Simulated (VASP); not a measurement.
# Co (P6/mmm) in VASP: notebook, part 2 of 2

VASP 6.6.1. The steps go on from the part before.

### Step 4. Single point, PBEsol (10.53 Å³/atom)

This run uses another cell than the first one, of 10.53 Å³/atom.

INCAR

```
SYSTEM = Co
  PREC = Accurate
  ENCUT = 520
  EDIFF = 1E-6
  ISMEAR = -1
  SIGMA = 0.1
  LREAL = .FALSE.
  LASPH = .TRUE.
  NELM = 100
  ALGO = Normal
  ISIF = 2
  LWAVE = .FALSE.
  LCHARG = .FALSE.
  GGA = PS
  NBANDS = 20
```

KPOINTS

```
regular mesh
0
G
  11 11 15
  0 0 0
```

POSCAR

```
Co
1.0
    3.9056184179      0.0000000000      0.0000000000
   -1.9528092090      3.3823647674      0.0000000000
    0.0000000000      0.0000000000      2.3921896666
Co
3
Direct
    0.0000000000      1.0000000000      0.0000000000
    0.3333333333      0.6666666667      0.5000000000
    0.6666666667      0.3333333333      0.5000000000
```

Potentials or basis: VASP PAW PBE potentials, release 64 (Co).

Launch:

```sh
$ cat potpaw_PBE.64/Co/POTCAR > POTCAR
$ mpirun -np 1 vasp_std > vasp.out
```

OUTCAR:

```text
SYSTEM = Co
   PREC = Accurate
   ENCUT = 520
   EDIFF = 1E-6
   ISMEAR = -1
   LREAL = .FALSE.
   LASPH = .TRUE.
   NELM = 100
   ISIF = 2
   GGA = PS

 ion  position               nearest neighbor table
   1  0.000  0.000  0.000-   2 2.55   3 2.55   2 2.55   3 2.55   3 2.55   3 2.55   2 2.55   2 2.55
                             3 2.55   3 2.55   2 2.55   2 2.55
   2  0.333  0.667  0.500-   3 2.25   3 2.25   3 2.25   1 2.55   1 2.55   1 2.55   1 2.55   1 2.55
                             1 2.55
   3  0.667  0.333  0.500-   2 2.25   2 2.25   2 2.25   1 2.55   1 2.55   1 2.55   1 2.55   1 2.55
                             1 2.55

  LATTYP: Found a hexagonal cell.
 ALAT       =     3.9056184179
 C/A-ratio  =     0.6124995867

  Lattice vectors:

 A1 = (   3.9056184179,   0.0000000000,   0.0000000000)
 A2 = (  -1.9528092090,   3.3823647674,   0.0000000000)
 A3 = (   0.0000000000,   0.0000000000,   2.3921896666)

Analysis of symmetry for initial positions (statically):
=====================================================================
 Subroutine PRICEL returns:
 Original cell was already a primitive cell.

 Routine SETGRP: Setting up the symmetry group for a
 hexagonal supercell.

[... 163 lines left out ...]
  ---------------------------------------------------
  free energy    TOTEN  =       -22.32458718 eV

  energy without entropy =      -22.02396502  energy(sigma->0) =      -22.17427610

 E-fermi :  10.4303     XC(G=0): -13.7616

 val. band max:       10.4279765396   @ k =   0.3636   0.0000   0.1333
 cond. band min:      10.4320665702   @ k =   0.3636   0.2727   0.2667
 fundamental gap:      0.0040900306
 Fermi energy:        10.4303160965

 k-point     1 :       0.0000    0.0000    0.0000
  band No.  band energies     occupation
      1       1.3830      2.00000
      2       6.2498      2.00000
      3       7.5298      2.00000
      4       7.5298      2.00000
      5       7.5408      2.00000
      6       7.5408      2.00000
[... 541 lines left out ...]
     19      18.8941      0.00000
     20      20.5712      0.00000

 [... further k-points ...]
[... 5 lines left out ...]
  --------------------------------------------------------------------------------------
  -------------------------------------------------------------------------------------
  Total       -2.1153405     -2.1153405     -1.9286355      0.0000000      0.0000000     -0.0000000
  in kB     -107.2469628   -107.2469628    -97.7810892      0.0000000      0.0000000     -0.0000000
  external PRESSURE =    -104.0916716 kB  Pullay stress =       0.0000000 kB

 VOLUME and BASIS-vectors are now :
 -----------------------------------------------------------------------------
  energy-cutoff  :      520.00
  volume of cell :       31.60
      direct lattice vectors                 reciprocal lattice vectors
     3.905618418  0.000000000  0.000000000     0.256041398  0.147825570  0.000000000
    -1.952809209  3.382364767  0.000000000     0.000000000  0.295651140  0.000000000
     0.000000000  0.000000000  2.392189667     0.000000000  0.000000000  0.418027054

 POSITION                                       TOTAL-FORCE (eV/Angst)
 -----------------------------------------------------------------------------------
      0.00000      0.00000      0.00000        -0.000000      0.000000     -0.000000
     -0.00000      2.25491      1.19609        -0.000000      0.000000     -0.000000
      1.95281      1.12745      1.19609         0.000000     -0.000000      0.000000
 -----------------------------------------------------------------------------------
    total drift:                               -0.000000      0.000000      0.000000

  FREE ENERGIE OF THE ION-ELECTRON SYSTEM (eV)
  ---------------------------------------------------
  free  energy   TOTEN  =       -22.3245871831 eV

  energy  without entropy=      -22.0239650241  energy(sigma->0) =      -22.17427610
```

OSZICAR:

```text
N       E                     dE             d eps       ncg     rms          rms(c)
DAV:   1     0.159517904958E+03    0.15952E+03   -0.11755E+04  5216   0.177E+03
DAV:   2    -0.195192856247E+02   -0.17904E+03   -0.17105E+03  5120   0.321E+02
DAV:   3    -0.265340922370E+02   -0.70148E+01   -0.66548E+01  5404   0.909E+01
DAV:   4    -0.266405872933E+02   -0.10650E+00   -0.10641E+00  7084   0.972E+00
DAV:   5    -0.266430273469E+02   -0.24401E-02   -0.24400E-02  6232   0.133E+00    0.192E+01
DAV:   6    -0.252061854291E+02    0.14368E+01   -0.46488E+01  5488   0.104E+02    0.205E+01
DAV:   7    -0.321343378552E+02   -0.69282E+01   -0.53384E+01  5804   0.160E+02    0.370E+01
DAV:   8    -0.223149107850E+02    0.98194E+01   -0.28160E+01  5980   0.660E+01    0.251E+00
DAV:   9    -0.223459101300E+02   -0.30999E-01   -0.74900E-01  5284   0.106E+01    0.127E+00
DAV:  10    -0.223259342816E+02    0.19976E-01   -0.32953E-02  7060   0.228E+00    0.505E-01
DAV:  11    -0.223245517841E+02    0.13825E-02   -0.31985E-03  5388   0.663E-01    0.231E-01
DAV:  12    -0.223246160607E+02   -0.64277E-04   -0.20144E-04  7124   0.144E-01    0.141E-01
DAV:  13    -0.223245905286E+02    0.25532E-04   -0.11186E-04  5932   0.146E-01    0.446E-02
DAV:  14    -0.223245879304E+02    0.25983E-05   -0.25782E-05  5576   0.711E-02    0.135E-02
DAV:  15    -0.223245879923E+02   -0.61973E-07   -0.11693E-05  4768   0.532E-02    0.151E-02
DAV:  16    -0.223245871831E+02    0.80919E-06   -0.44928E-06  2768   0.307E-02
   1 F= -.22324587E+02 E0= -.22174276E+02  d E =-.300622E+00
```

Run time: 56 s. Hardware: 1 thread of Intel Xeon 6975P-C (Granite Rapids), shared host; peak memory 0.19 GiB.

Results:

* Free energy: -22.3246 eV
* Pressure: -10.4 GPa
* Band gap on the k mesh: zero (an odd number of electrons rules out a gap without spin polarisation)

Stress tensor (GPa, compression positive):
```
-10.72   0.00   0.00
  0.00 -10.72   0.00
  0.00   0.00  -9.78
```

Caveat: the cell stands under tension; the PAW data sets were made with another functional, which shifts forces and pressure a little; the run has no spin polarisation. Spin polarisation is off, so any magnetic state and its effect on volume and gap are missing.

### Step 5. Single point, PBEsol (10.94 Å³/atom)

This run uses another cell than the first one, of 10.94 Å³/atom.

INCAR

```
SYSTEM = Co
ALGO     = Normal         ! electronic algorithm
EDIFF    = 1E-6           ! SCF threshold, eV
ENCUT    = 520            ! plane-wave cutoff, eV
GGA      = PS             ! functional
ISIF     = 2              ! what is computed and relaxed
ISMEAR   = -1             ! smearing method
LASPH    = .TRUE.         ! aspherical terms in the spheres
LCHARG   = .TRUE.         ! write CHGCAR
LELF     = .TRUE.         ! ELF
LREAL    = .FALSE.        ! projectors in reciprocal space
LVHAR    = .TRUE.       
LWAVE    = .FALSE.        ! write WAVECAR
NBANDS   = 20             ! bands
NELM     = 100            ! most SCF steps
PREC     = Accurate       ! precision mode
SIGMA    = 0.1            ! smearing width, eV
```

KPOINTS

```
k-points
0
G
  11 11 15
  0 0 0
```

POSCAR

```
Co
1.0
    3.9550618746      0.0000000000      0.0000000000
   -1.9775309373      3.4251840569      0.0000000000
    0.0000000000      0.0000000000      2.4224737634
Co
3
Direct
    0.0000000000      1.0000000000      0.0000000000
    0.3333333333      0.6666666667      0.5000000000
    0.6666666667      0.3333333333      0.5000000000
```

Launch:

```sh
$ cat potpaw_PBE.64/Co/POTCAR > POTCAR
$ mpirun -np 1 vasp_std > vasp.out
```

It took 53 s on 1 thread of Intel Xeon 6975P-C (Granite Rapids), shared host; peak memory 0.19 GiB.

The run converged. Its results:

```
Free energy            : -22.2160 eV
Pressure               : -17.8 GPa
Band gap on the k mesh : zero (an odd number of electrons rules out a gap without spin polarisation)
```

Stress tensor (GPa, compression positive):
```
-18.23   0.00   0.00
  0.00 -18.23   0.00
  0.00   0.00 -16.87
```

Levels at points of the mesh, in eV from the Fermi level:
```
           k point  band 12  band 13  band 14  band 15  band 16  band 17
(0.00, 0.00, 0.00)    -0.90    -0.87    -0.87     0.42     0.42     6.79
```

Caveat: the cell stands under tension; the PAW data sets were made with another functional, which shifts forces and pressure a little; the run has no spin polarisation.

### Step 6. Overview

| cell | gap on the mesh (eV) | pressure (GPa) |
| --- | --- | --- |
| a = 3.803, b = 3.803, c = 2.329 Å, angles 90.0, 90.0, 120.0°, 3 atoms | none | 10.9 |
| a = 3.855, b = 3.855, c = 2.361 Å, angles 90.0, 90.0, 120.0°, 3 atoms | none | -0.8 |
| a = 3.906, b = 3.906, c = 2.392 Å, angles 90.0, 90.0, 120.0°, 3 atoms | none | -10.4 |
| a = 3.955, b = 3.955, c = 2.422 Å, angles 90.0, 90.0, 120.0°, 3 atoms | none | -17.8 |

Alike in all rows: task single point; level PBEsol; potentials or basis VASP PAW PBE potentials, release 64 (Co); no spin polarisation; k mesh 11 × 11 × 15; cutoff (eV) 520; smearing fermi-dirac 0.1 eV.

Caveats: the PAW data sets were made with another functional, which shifts forces and pressure a little; the run has no spin polarisation; the cell stands under tension (at least some runs); the cell stands under pressure (at least some runs).

Total energies depend on the potentials used, so only differences within one code and one set of settings carry meaning.
